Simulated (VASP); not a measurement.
TlO2 (fluorite type), 3 atoms in the cell. The structure is cubic, space group Fm-3m (No. 225). Conventional cell: a = 5.534 Å, b = 5.534 Å, c = 5.534 Å, α = 90.00°, β = 90.00°, γ = 90.00°. Within 3.2 Å of Tl (site symmetry m-3m) lie 8 O at 2.40 Å. O (site symmetry -43m) has 4 Tl at 2.40 Å and 6 O at 2.77 Å within 3.2 Å. 

| Quantity | Value |
| --- | --- |
| Program | VASP 6.6.1 |
| Task | single point |
| Functional | PBE |
| Potentials or basis | VASP PAW PBE potentials, release 64 (Tl_d, O) |
| Cutoff | 600 eV |
| k mesh | 12 × 12 × 12 |
| Occupations | fermi-dirac, width 0.0612256 eV |
| Spin | no spin polarisation |
| Dipole correction | no |
| Further INCAR settings | ALGO = Normal; EDIFF = 1e-06; NBANDS = 20 |

Potentials or basis: VASP PAW PBE potentials, release 64 (Tl_d, O).

Run with:

```sh
$ cat potpaw_PBE.64/Tl_d/POTCAR potpaw_PBE.64/O/POTCAR > POTCAR
$ mpirun -np 1 vasp_std > vasp.out
```

Hardware: 1 thread of Intel Xeon 8481C (shared host).

Problem. How long does it take, and how much memory?

Solution. It took 72 s on 1 thread of Intel Xeon 8481C (shared host), peak memory 0.22 GiB. Counts: scf iterations 13, k points 72.
